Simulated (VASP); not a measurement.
# MoS2 in VASP: single point with PBEsol+D4

Aim: the single point of MoS2 with PBEsol+D4.

Program: VASP 6.6.1. These are calculated values, not measurements. Logs are shortened: lines on timing, memory, paths and dates and some standing lists are left out, and cuts for length are marked.

### 1 The cell of the first run

The cell holds a slab with vacuum, 3 atoms: a = 3.128 Å, b = 3.128 Å, c = 24.460 Å, α = 90.00°, β = 90.00°, γ = 120.00°.

### 2 Single point, PBEsol+D4

INCAR reads:

```
SYSTEM = MoS2
ALGO = Normal ; DIPOL = 0.5 0.5 0.364
EDIFF = 1E-6 ; ENCUT = 400
GGA = PS ; GGA_COMPAT = .FALSE.
IDIPOL = 3 ; ISIF = 2
ISMEAR = 0 ; IVDW = 13
LASPH = .TRUE. ; LCHARG = .TRUE.
LDIPOL = .TRUE. ; LELF = .TRUE.
LREAL = .FALSE. ; LVACPOTAV = .TRUE.
LVHAR = .TRUE. ; LWAVE = .FALSE.
NBANDS = 20 ; NELM = 120
NELMDL = -8 ; PREC = Accurate
SIGMA = 0.04
```

KPOINTS reads:

```
k-points
0
G
  12 12 1
  0 0 0
```

POSCAR reads:

```
MoS2
1.0
    3.1279532773      0.0000000000      0.0000000000
   -1.5639766387      2.7088869999      0.0000000000
    0.0000000000      0.0000000000     24.4600000000
S Mo
2 1
Direct
    0.6666666667      0.3333333333      0.3003623801
    0.6666666667      0.3333333333      0.4279000016
    0.3333333333      0.6666666667      0.3641534262
```

Potentials or basis: VASP PAW PBE potentials, release 64 (S, Mo_sv).

The run is started by

```console
$ cat potpaw_PBE.64/S/POTCAR potpaw_PBE.64/Mo_sv/POTCAR > POTCAR
$ mpirun -np 1 vasp_std > vasp.out
```

OUTCAR:

```text
SYSTEM = MoS2
   EDIFF = 1E-6
   ENCUT = 400
   GGA = PS
   ISIF = 2
   ISMEAR = 0
   IVDW = 13
   LASPH = .TRUE.
   LREAL = .FALSE.
   NELM = 120
   NELMDL = -8
   PREC = Accurate

 ion  position               nearest neighbor table
   1  0.667  0.333  0.300-   3 2.39   3 2.39   3 2.39
   2  0.667  0.333  0.428-   3 2.39   3 2.39   3 2.39
   3  0.333  0.667  0.364-   2 2.39   2 2.39   2 2.39   1 2.39   1 2.39   1 2.39

  LATTYP: Found a hexagonal cell.
 ALAT       =     3.1279532773
 C/A-ratio  =     7.8198098985

  Lattice vectors:

 A1 = (   3.1279532773,   0.0000000000,   0.0000000000)
 A2 = (  -1.5639766387,   2.7088869999,   0.0000000000)
 A3 = (   0.0000000000,   0.0000000000,  24.4600000000)

Analysis of symmetry for initial positions (statically):
=====================================================================
 Subroutine PRICEL returns:
 Original cell was already a primitive cell.

 Routine SETGRP: Setting up the symmetry group for a
 hexagonal supercell.

 Subroutine GETGRP returns: Found  6 space group operations
 (whereof  6 operations were pure point group operations)
 out of a pool of 24 trial point group operations.

The static configuration has the point symmetry C_3v.

Analysis of symmetry for dynamics (positions and initial velocities):
=====================================================================
 Subroutine PRICEL returns:
 Original cell was already a primitive cell.

 Routine SETGRP: Setting up the symmetry group for a
 hexagonal supercell.

 Subroutine GETGRP returns: Found  6 space group operations
 (whereof  6 operations were pure point group operations)
 out of a pool of 24 trial point group operations.

The dynamic configuration has the point symmetry C_3v.

 Subroutine INISYM returns: Found  6 space group operations
 (whereof  6 operations are pure point group operations),
 and found     1 'primitive' translations

----------------------------------------------------------------------------------------

                                     Primitive cell

  volume of cell :     207.2562

  direct lattice vectors                    reciprocal lattice vectors
     3.127953277  0.000000000  0.000000000     0.319697870  0.184577651  0.000000000
    -1.563976639  2.708887000  0.000000000     0.000000000  0.369155303  0.000000000
     0.000000000  0.000000000 24.460000000     0.000000000  0.000000000  0.040883074

  length of vectors
     3.127953277  3.127953277 24.460000000     0.369155303  0.369155303  0.040883074

  position of ions in fractional coordinates (direct lattice)
     0.666666667  0.333333333  0.300362380
     0.666666667  0.333333333  0.427900002
     0.333333333  0.666666667  0.364153426

  ion indices of the primitive-cell ions
   primitive index   ion index
                 1           1
                 2           2
                 3           3

----------------------------------------------------------------------------------------

 KPOINTS: k-points

Automatic generation of k-mesh.
 Grid dimensions read from file:
 generate k-points for:   12   12    1

 Generating k-lattice:

  Cartesian coordinates                     Fractional coordinates (reciprocal lattice)
     0.026641489  0.015381471  0.000000000     0.083333333  0.000000000  0.000000000
     0.000000000  0.030762942  0.000000000     0.000000000  0.083333333  0.000000000
     0.000000000  0.000000000  0.040883074     0.000000000  0.000000000  1.000000000

  Length of vectors
     0.030762942  0.030762942  0.040883074

  Shift w.r.t. Gamma in fractional coordinates (k-lattice)
     0.000000000  0.000000000  0.000000000

 Subroutine IBZKPT returns following result:
 ===========================================

 Found     19 irreducible k-points:

 Following reciprocal coordinates:
            Coordinates               Weight
  0.000000  0.000000  0.000000      1.000000
  0.083333  0.000000  0.000000      6.000000
  0.166667 -0.000000  0.000000      6.000000
  0.250000 -0.000000  0.000000      6.000000
  0.333333  0.000000  0.000000      6.000000
  0.416667 -0.000000  0.000000      6.000000
[... 11 lines left out ...]
  0.333333  0.250000  0.000000     12.000000
  0.333333  0.333333  0.000000      2.000000
   k-points           NKPTS =     19   k-points in BZ     NKDIM =     19   number of bands    NBANDS=     20
   number of dos      NEDOS =    301   number of ions     NIONS =      3
   total plane-waves  NPLWV =  64000
   dimension x,y,z NGX =    20 NGY =   20 NGZ =  160
   dimension x,y,z NGXF=    40 NGYF=   40 NGZF=  320
   ions per type =               2   1
   NGX,Y,Z   is equivalent  to a cutoff of  10.63, 10.63, 10.87 a.u.
   NGXF,Y,Z  is equivalent  to a cutoff of  21.26, 21.26, 21.75 a.u.
 SYSTEM =  MoS2
   PREC   = accura    normal or accurate (medium, high low for compatibility)
   ISTART =      0    job   : 0-new  1-cont  2-samecut
   ICHARG =      2    charge: 1-file 2-atom 10-const
   ISPIN  =      1    spin polarized calculation?
   LNONCOLLINEAR =      F non collinear calculations
   LSORBIT =      F    spin-orbit coupling
   LASPH  =      T    aspherical Exc in radial PAW
   ENCUT  =  400.0 eV  29.40 Ry    5.42 a.u.   5.10  5.10 39.89*2*pi/ulx,y,z
   NELM   =    120;   NELMIN=  2; NELMDL= -8     # of ELM steps
   EDIFF  = 0.1E-05   stopping-criterion for ELM
   LREAL  =      F    real-space projection
   EDIFFG = 0.1E-04   stopping-criterion for IOM
   NSW    =      0    number of steps for IOM
   IBRION =     -1    ionic relax: 0-MD 1-quasi-New 2-CG
   NFREE  =      0    steps in history (QN), initial steepest desc. (CG)
   ISIF   =      2    stress and relaxation
   ISYM   =      2    0-nonsym 1-usesym 2-fastsym
   POTIM  = 0.5000    time-step for ionic-motion
   TEBEG  =    0.0;   TEEND  =   0.0 temperature during run
   PSTRESS=    0.0 pullay stress
   NELECT =      26.0000    total number of electrons
   NUPDOWN=      -1.0000    fix difference up-down
   EMIN   =  10.00;   EMAX   =-10.00  energy-range for DOS
   EFERMI =   0.00;   METHOD = LEGACY
   ISMEAR =     0;   SIGMA  =   0.04  broadening in eV -4-tet -1-fermi 0-gaus
   EFERMI_NEDOS =   21; number of points for ismear=-14 and -15
   IALGO  =     38    algorithm
   IMIX   =      4    mixing-type and parameters
     AMIX     =   0.40;   BMIX     =  1.00
     AMIX_MAG =   1.60;   BMIX_MAG =  1.00
  volume/ion in A,a.u.               =      69.09       466.21
  Fermi-wavevector in a.u.,A,eV,Ry     =   0.819527  1.548682  9.138012  0.671625
  Thomas-Fermi vector in A             =   1.930348
   LORBIT       =      0    0 simple, 1 ext, 2 COOP (PROOUT), +10 PAW based schemes
   GGA     = PS    functional components
   LHFCALC =     F    Hartree Fock is set to
   AEXX    =    0.0000 exact exchange contribution
   IVDW    =    13    specifies the selected vdW correction
   LEPSILON=     F    determine dielectric tensor
   LRPA    =     F    only Hartree local field effects (RPA)
 non-spin polarized calculation
 Gauss-broadening in eV      SIGMA  =   0.04
  energy-cutoff  :      400.00
  volume of cell :      207.26
 maximum number of plane-waves:      3795
   NGX = 11   NGY = 11   NGZ = 79

 dipolmoment           0.000000      0.000000     -0.000086 electrons x Angstroem

 number of electron      26.0000006 magnetization

 dipolmoment           0.000000      0.000000      0.000043 electrons x Angstroem

 Free energy of the ion-electron system (eV)
  ---------------------------------------------------
  ext. energy  EPLUGINS =         0.00000000
  ---------------------------------------------------
  free energy    TOTEN  =       -23.42111830 eV

  energy without entropy =      -23.42111830  energy(sigma->0) =      -23.42111830

 E-fermi :  -2.3206     XC(G=0):  -3.1938

 val. band max:       -2.6530282004   @ k =   0.3333   0.3333   0.0000
 cond. band min:      -0.7974498005   @ k =   0.3333   0.3333   0.0000
 fundamental gap:      1.8555784000
 Fermi energy:        -2.3205772877

 k-point     1 :       0.0000    0.0000    0.0000
  band No.  band energies     occupation
      1     -63.3362      2.00000
      2     -37.5617      2.00000
      3     -37.2808      2.00000
      4     -37.2808      2.00000
      5     -16.9226      2.00000
      6     -15.5575      2.00000
[... 12 lines left out ...]
     19       2.9868      0.00000
     20       3.4472      0.00000

 k-point     2 :       0.0833    0.0000    0.0000
  band No.  band energies     occupation
      1     -63.3330      2.00000
      2     -37.5556      2.00000
      3     -37.3118      2.00000
      4     -37.2877      2.00000
      5     -16.8109      2.00000
      6     -15.5116      2.00000
[... 12 lines left out ...]
     19       3.1277      0.00000
     20       3.6136      0.00000

 k-point     3 :       0.1667   -0.0000    0.0000
  band No.  band energies     occupation
      1     -63.3242      2.00000
      2     -37.5388      2.00000
      3     -37.3963      2.00000
      4     -37.3070      2.00000
      5     -16.4925      2.00000
      6     -15.3811      2.00000
[... 12 lines left out ...]
     19       3.5397      0.00000
     20       4.0421      0.00000

 k-point     4 :       0.2500   -0.0000    0.0000
  band No.  band energies     occupation
      1     -63.3122      2.00000
      2     -37.5157      2.00000
      3     -37.5103      2.00000
      4     -37.3331      2.00000
      5     -16.0193      2.00000
      6     -15.1888      2.00000
[... 314 lines left out ...]
 k-point    18 :       0.3333    0.2500    0.0000
  band No.  band energies     occupation
      1     -63.2837      2.00000
      2     -37.6546      2.00000
      3     -37.5164      2.00000
      4     -37.4607      2.00000
      5     -14.6336      2.00000
      6     -14.5986      2.00000
[... 12 lines left out ...]
     19       5.6616      0.00000
     20       6.7374      0.00000

 k-point    19 :       0.3333    0.3333    0.0000
  band No.  band energies     occupation
      1     -63.2821      2.00000
      2     -37.6208      2.00000
      3     -37.5693      2.00000
      4     -37.4576      2.00000
      5     -14.5517      2.00000
      6     -14.5441      2.00000
[... 12 lines left out ...]
     19       4.9795      0.00000
     20       7.0292      0.00000

------------------------ aborting loop because EDIFF is reached ----------------------------------------

  DFT-D4 for vdW energy calculation

  Edisp (eV):   -0.51373

  FORCE on cell =-STRESS in cart. coord.  units (eV):
  Direction    XX          YY          ZZ          XY          YZ          ZX
  --------------------------------------------------------------------------------------
  -------------------------------------------------------------------------------------
  Total      -0.16055    -0.16055    -0.07074     0.00000     0.00000    -0.00000
  in kB      -1.24111    -1.24111    -0.54681     0.00000     0.00000    -0.00000
  external pressure =       -1.01 kB  Pullay stress =        0.00 kB

 VOLUME and BASIS-vectors are now :
 -----------------------------------------------------------------------------
  energy-cutoff  :      400.00
  volume of cell :      207.26
      direct lattice vectors                 reciprocal lattice vectors
     3.127953277  0.000000000  0.000000000     0.319697870  0.184577651  0.000000000
    -1.563976639  2.708887000  0.000000000     0.000000000  0.369155303  0.000000000
     0.000000000  0.000000000 24.460000000     0.000000000  0.000000000  0.040883074

 POSITION                                       TOTAL-FORCE (eV/Angst)
 -----------------------------------------------------------------------------------
      1.56398      0.90296      7.34686         0.000000     -0.000000     -0.002580
      1.56398      0.90296     10.46643         0.000000     -0.000000      0.019925
     -0.00000      1.80592      8.90719        -0.000000      0.000000     -0.017345
 -----------------------------------------------------------------------------------
    total drift:                                0.000001     -0.000001     -0.000094

  FREE ENERGIE OF THE ION-ELECTRON SYSTEM (eV)
  ---------------------------------------------------
  free  energy   TOTEN  =       -23.9348527207 eV

  energy  without entropy=      -23.9348527207  energy(sigma->0) =      -23.93485272

 vacuum level on the upper side and lower side of the slab         3.273         3.272
```

It took 37 s on 1 thread of Intel Xeon Platinum 8481C at 2.70GHz (Sapphire Rapids), shared host; peak memory 0.25 GiB.

What came out:

```yaml
Free_energy: -23.9349 eV
Largest_force: 0.020 eV/Å
Band_gap_on_the_k_mesh: 1.86 eV
Dispersion_energy_per_atom: -0.171 eV
```

Forces in eV/Å, atoms in the order of the input:
```
S    0.000  0.000 -0.003
S    0.000  0.000  0.020
Mo   0.000  0.000 -0.017
```

Caveat: the PAW data sets were made with another functional, which shifts forces and pressure a little.
